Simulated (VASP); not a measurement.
# MoS (Pm-3m) in VASP: single point with r2SCAN

Aim: the single point of MoS with r2SCAN.

Program: VASP 6.6.1. These are calculated values, not measurements. Logs are shortened: lines on timing, memory, paths and dates and some standing lists are left out, and cuts for length are marked.

### 1 The cell of the first run

Symmetry: Pm-3m, No. 221, cubic system. Conventional cell: a = 3.006 Å, b = 3.006 Å, c = 3.006 Å, α = 90.00°, β = 90.00°, γ = 90.00°. Within 3.4 Å of Mo (site symmetry m-3m) lie 8 S at 2.60 Å and 6 Mo at 3.01 Å. S (site symmetry m-3m) has 8 Mo at 2.60 Å and 6 S at 3.01 Å within 3.4 Å.

### 2 Single point, r2SCAN, collinear spin

Input file POSCAR:

```
MoS
1.0
    3.0055916534      0.0000000000      0.0000000000
    0.0000000000      3.0055916534      0.0000000000
    0.0000000000      0.0000000000      3.0055916534
Mo S
1 1
Direct
    0.0000000000      0.0000000000      0.0000000000
    0.5000000000      0.5000000000      0.5000000000
```

Input file INCAR.step1:

```
ALGO     = Normal         # electronic algorithm
EDIFF    = 1E-4           # SCF threshold, eV
ENCUT    = 520            # plane-wave cutoff, eV
GGA      = PE             # functional
ISMEAR   = 0              # smearing method
ISPIN    = 2              # spin polarisation
LASPH    = True           # aspherical terms in the spheres
LCHARG   = False          # write CHGCAR
LMAXMIX  = 4              # l up to which the mixer works
LREAL    = False          # projectors in reciprocal space
LWAVE    = True           # write WAVECAR
MAGMOM   = 3.5 0          # initial moments
NBANDS   = 21             # bands
NELM     = 150            # most SCF steps
PREC     = Accurate       # precision mode
SIGMA    = 0.1            # smearing width, eV
```

Input file INCAR.step2:

```
ALGO     = Normal         # electronic algorithm
EDIFF    = 1E-7           # SCF threshold, eV
ENCUT    = 520            # plane-wave cutoff, eV
ISIF     = 2              # what is computed and relaxed
ISMEAR   = 0              # smearing method
ISPIN    = 2              # spin polarisation
ISTART   = 1            
LASPH    = True           # aspherical terms in the spheres
LCHARG   = False          # write CHGCAR
LMAXMIX  = 4              # l up to which the mixer works
LMIXTAU  = True         
LORBIT   = 11             # projections on sites
LREAL    = False          # projectors in reciprocal space
LWAVE    = False          # write WAVECAR
MAGMOM   = 3.5 0          # initial moments
METAGGA  = R2SCAN         # meta-GGA
NBANDS   = 21             # bands
NELM     = 150            # most SCF steps
PREC     = Accurate       # precision mode
SIGMA    = 0.1            # smearing width, eV
```

Input file KPOINTS:

```
k-points
0
Gamma
  14 14 14
```

Potentials or basis: VASP PAW PBE potentials, release 64 (Mo_sv, S).

On the command line:

```sh
$ cat potpaw_PBE.64/Mo_sv/POTCAR potpaw_PBE.64/S/POTCAR > POTCAR
$ cp INCAR.step1 INCAR
$ mpirun -np 1 vasp_std > vasp.out
$ cp INCAR.step2 INCAR
$ mpirun -np 1 vasp_std > vasp.out
```

OUTCAR:

```text
EDIFF = 1E-7
   ENCUT = 520
   ISIF = 2
   ISMEAR = 0
   ISPIN = 2
   ISTART = 1
   LASPH = True
   LORBIT = 11
   LREAL = False
   METAGGA = R2SCAN
   NELM = 150
   PREC = Accurate

 ion  position               nearest neighbor table
   1  0.000  0.000  0.000-   2 2.60   2 2.60   2 2.60   2 2.60   2 2.60   2 2.60   2 2.60   2 2.60

   2  0.500  0.500  0.500-   1 2.60   1 2.60   1 2.60   1 2.60   1 2.60   1 2.60   1 2.60   1 2.60

  LATTYP: Found a simple cubic cell.
 ALAT       =     3.0055916534

  Lattice vectors:

 A1 = (   3.0055916534,   0.0000000000,   0.0000000000)
 A2 = (   0.0000000000,   3.0055916534,   0.0000000000)
 A3 = (   0.0000000000,   0.0000000000,   3.0055916534)

Analysis of symmetry for initial positions (statically):
=====================================================================
 Subroutine PRICEL returns:
 Original cell was already a primitive cell.

 Routine SETGRP: Setting up the symmetry group for a
 simple cubic supercell.

 Subroutine GETGRP returns: Found 48 space group operations
 (whereof 48 operations were pure point group operations)
 out of a pool of 48 trial point group operations.

The static configuration has the point symmetry O_h .

Analysis of symmetry for dynamics (positions and initial velocities):
=====================================================================
 Subroutine PRICEL returns:
 Original cell was already a primitive cell.

 Routine SETGRP: Setting up the symmetry group for a
 simple cubic supercell.

 Subroutine GETGRP returns: Found 48 space group operations
 (whereof 48 operations were pure point group operations)
 out of a pool of 48 trial point group operations.

The dynamic configuration has the point symmetry O_h .

Analysis of structural, dynamic, and magnetic symmetry:
=====================================================================
 Subroutine PRICEL returns:
 Original cell was already a primitive cell.

 Routine SETGRP: Setting up the symmetry group for a
 simple cubic supercell.

 Subroutine GETGRP returns: Found 48 space group operations
 (whereof 48 operations were pure point group operations)
 out of a pool of 48 trial point group operations.

The overall configuration has the point symmetry O_h .

 Subroutine INISYM returns: Found 48 space group operations
 (whereof 48 operations are pure point group operations),
 and found     1 'primitive' translations

----------------------------------------------------------------------------------------

                                     Primitive cell

  volume of cell :      27.1513

  direct lattice vectors                    reciprocal lattice vectors
     3.005591653  0.000000000  0.000000000     0.332713194  0.000000000  0.000000000
     0.000000000  3.005591653  0.000000000     0.000000000  0.332713194  0.000000000
     0.000000000  0.000000000  3.005591653     0.000000000  0.000000000  0.332713194

  length of vectors
     3.005591653  3.005591653  3.005591653     0.332713194  0.332713194  0.332713194

  position of ions in fractional coordinates (direct lattice)
     0.000000000  0.000000000  0.000000000
     0.500000000  0.500000000  0.500000000

  ion indices of the primitive-cell ions
   primitive index   ion index
                 1           1
                 2           2

----------------------------------------------------------------------------------------

 KPOINTS: k-points

Automatic generation of k-mesh.
 Grid dimensions read from file:
 generate k-points for:   14   14   14

 Generating k-lattice:

  Cartesian coordinates                     Fractional coordinates (reciprocal lattice)
     0.023765228  0.000000000  0.000000000     0.071428571  0.000000000  0.000000000
     0.000000000  0.023765228  0.000000000     0.000000000  0.071428571  0.000000000
     0.000000000  0.000000000  0.023765228     0.000000000  0.000000000  0.071428571

  Length of vectors
     0.023765228  0.023765228  0.023765228

  Shift w.r.t. Gamma in fractional coordinates (k-lattice)
     0.000000000  0.000000000  0.000000000

 Subroutine IBZKPT returns following result:
 ===========================================

 Found    120 irreducible k-points:

 Following reciprocal coordinates:
            Coordinates               Weight
  0.000000  0.000000  0.000000      1.000000
  0.071429  0.000000  0.000000      6.000000
  0.142857  0.000000  0.000000      6.000000
  0.214286  0.000000  0.000000      6.000000
  0.285714  0.000000  0.000000      6.000000
  0.357143  0.000000  0.000000      6.000000
[... 16 lines left out ...]
  0.285714  0.214286  0.000000     24.000000
  0.357143  0.214286  0.000000     24.000000
 [... further k-points ...]
   k-points           NKPTS =    120   k-points in BZ     NKDIM =    120   number of bands    NBANDS=     21
   number of dos      NEDOS =    301   number of ions     NIONS =      2
   total plane-waves  NPLWV =  13824
   dimension x,y,z NGX =    24 NGY =   24 NGZ =   24
   dimension x,y,z NGXF=    48 NGYF=   48 NGZF=   48
   ions per type =               1   1
   NGX,Y,Z   is equivalent  to a cutoff of  13.27, 13.27, 13.27 a.u.
   NGXF,Y,Z  is equivalent  to a cutoff of  26.55, 26.55, 26.55 a.u.
 SYSTEM =  unknown system
   PREC   = accura    normal or accurate (medium, high low for compatibility)
   ISTART =      1    job   : 0-new  1-cont  2-samecut
   ICHARG =      0    charge: 1-file 2-atom 10-const
   ISPIN  =      2    spin polarized calculation?
   LNONCOLLINEAR =      F non collinear calculations
   LSORBIT =      F    spin-orbit coupling
   LASPH  =      T    aspherical Exc in radial PAW
   ENCUT  =  520.0 eV  38.22 Ry    6.18 a.u.   5.59  5.59  5.59*2*pi/ulx,y,z
   NELM   =    150;   NELMIN=  2; NELMDL=  0     # of ELM steps
   EDIFF  = 0.1E-06   stopping-criterion for ELM
   LREAL  =      F    real-space projection
   EDIFFG = 0.1E-05   stopping-criterion for IOM
   NSW    =      0    number of steps for IOM
   IBRION =     -1    ionic relax: 0-MD 1-quasi-New 2-CG
   NFREE  =      0    steps in history (QN), initial steepest desc. (CG)
   ISIF   =      2    stress and relaxation
   ISYM   =      2    0-nonsym 1-usesym 2-fastsym
   POTIM  = 0.5000    time-step for ionic-motion
   TEBEG  =    0.0;   TEEND  =   0.0 temperature during run
   PSTRESS=    0.0 pullay stress
   NELECT =      20.0000    total number of electrons
   NUPDOWN=      -1.0000    fix difference up-down
   EMIN   =  10.00;   EMAX   =-10.00  energy-range for DOS
   EFERMI =   0.00;   METHOD = LEGACY
   ISMEAR =     0;   SIGMA  =   0.10  broadening in eV -4-tet -1-fermi 0-gaus
   EFERMI_NEDOS =   21; number of points for ismear=-14 and -15
   IALGO  =     38    algorithm
   IMIX   =      4    mixing-type and parameters
     AMIX     =   0.40;   BMIX     =  1.00
     AMIX_MAG =   1.60;   BMIX_MAG =  1.00
  volume/ion in A,a.u.               =      13.58        91.61
  Fermi-wavevector in a.u.,A,eV,Ry     =   1.478501  2.793961 29.741848  2.185964
  Thomas-Fermi vector in A             =   2.592774
   LORBIT       =     11    0 simple, 1 ext, 2 COOP (PROOUT), +10 PAW based schemes
   METAGGA = R2SCAN    functional components
   LHFCALC =     F    Hartree Fock is set to
   AEXX    =    0.0000 exact exchange contribution
   IVDW    =     0    specifies the selected vdW correction
   LEPSILON=     F    determine dielectric tensor
   LRPA    =     F    only Hartree local field effects (RPA)
 spin polarized calculation
 Gauss-broadening in eV      SIGMA  =   0.10
  energy-cutoff  :      520.00
  volume of cell :       27.15
 maximum number of plane-waves:       742
 NGX is ok and might be reduce to    24

 number of electron      20.0000005 magnetization       0.0000008

 Free energy of the ion-electron system (eV)
  ---------------------------------------------------
  ext. energy  EPLUGINS =         0.00000000
  ---------------------------------------------------
  free energy    TOTEN  =       -34.38981592 eV

  energy without entropy =      -34.38213657  energy(sigma->0) =      -34.38597625

 E-fermi :  13.0731     XC(G=0): -14.0307

 val. band max:       13.0722283124   @ k =   0.4286   0.4286   0.2143
 cond. band min:      13.0745437083   @ k =   0.5000   0.2857   0.2857
 fundamental gap:      0.0023153958
 Fermi energy:        13.0731365679

 spin component 1

 k-point     1 :       0.0000    0.0000    0.0000
  band No.  band energies     occupation
      1     -50.1931      1.00000
      2     -23.3881      1.00000
      3     -23.3881      1.00000
      4     -23.3881      1.00000
      5      -4.6188      1.00000
      6       8.6874      1.00000
[... 13 lines left out ...]
     20      31.6805      0.00000
     21      31.6805      0.00000
[... 529 lines left out ...]
 k-point    24 :       0.3571    0.2143    0.0000
  band No.  band energies     occupation
      1     -50.1413      1.00000
      2     -23.7643      1.00000
      3     -23.5338      1.00000
      4     -23.3329      1.00000
      5      -2.7728      1.00000
      6       4.8982      1.00000
[... 13 lines left out ...]
     20      29.9045      0.00000
     21      34.7444      0.00000

 [... further k-points ...]

 spin component 2

 k-point     1 :       0.0000    0.0000    0.0000
  band No.  band energies     occupation
      1     -50.1931      1.00000
      2     -23.3881      1.00000
      3     -23.3881      1.00000
      4     -23.3881      1.00000
      5      -4.6188      1.00000
      6       8.6874      1.00000
[... 13 lines left out ...]
     20      31.6805      0.00000
     21      31.6805      0.00000
[... 529 lines left out ...]
 k-point    24 :       0.3571    0.2143    0.0000
  band No.  band energies     occupation
      1     -50.1413      1.00000
      2     -23.7643      1.00000
      3     -23.5338      1.00000
      4     -23.3329      1.00000
      5      -2.7728      1.00000
      6       4.8982      1.00000
[... 13 lines left out ...]
     20      29.9045      0.00000
     21      34.7444      0.00000

 [... further k-points ...]

------------------------ aborting loop because EDIFF is reached ----------------------------------------

  FORCE on cell =-STRESS in cart. coord.  units (eV):
  Direction    XX          YY          ZZ          XY          YZ          ZX
  --------------------------------------------------------------------------------------
  -------------------------------------------------------------------------------------
  Total       -0.1652845     -0.1652845     -0.1652845      0.0000000      0.0000000      0.0000000
  in kB       -9.7533292     -9.7533292     -9.7533292      0.0000000      0.0000000      0.0000000
  external PRESSURE =      -9.7533292 kB  Pullay stress =       0.0000000 kB

 VOLUME and BASIS-vectors are now :
 -----------------------------------------------------------------------------
  energy-cutoff  :      520.00
  volume of cell :       27.15
      direct lattice vectors                 reciprocal lattice vectors
     3.005591653  0.000000000  0.000000000     0.332713194  0.000000000  0.000000000
     0.000000000  3.005591653  0.000000000     0.000000000  0.332713194  0.000000000
     0.000000000  0.000000000  3.005591653     0.000000000  0.000000000  0.332713194

 POSITION                                       TOTAL-FORCE (eV/Angst)
 -----------------------------------------------------------------------------------
      0.00000      0.00000      0.00000         0.000000      0.000000      0.000000
      1.50280      1.50280      1.50280         0.000000      0.000000      0.000000
 -----------------------------------------------------------------------------------
    total drift:                                0.000000      0.000000      0.000000

  FREE ENERGIE OF THE ION-ELECTRON SYSTEM (eV)
  ---------------------------------------------------
  free  energy   TOTEN  =       -34.3898159199 eV

  energy  without entropy=      -34.3821365713  energy(sigma->0) =      -34.38597625

 total charge

# of ion       s       p       d       tot
------------------------------------------
    1        2.240   6.151   4.020  12.411
    2        1.322   2.344   0.000   3.666
--------------------------------------------------
tot          3.562   8.495   4.020  16.077

 magnetization (x)

# of ion       s       p       d       tot
------------------------------------------
    1        0.000   0.000   0.000   0.000
    2        0.000   0.000   0.000   0.000
--------------------------------------------------
tot          0.000   0.000   0.000   0.000
```

Wall time 2 min (1 thread of Intel Xeon 6975P-C (Granite Rapids), shared host); peak memory 0.23 GiB.

Results:

```yaml
Free_energy: -34.3898 eV
Pressure: -1.0 GPa
Band_gap_on_the_k_mesh: zero (filled and empty bands overlap)
Net_moment: 0.00 μB per cell
Valence_electrons_inside_the_program's_atomic_spheres: Mo 12.41; S 3.67
```

Caveat: the PAW data sets were made with another functional, which shifts forces and pressure a little.
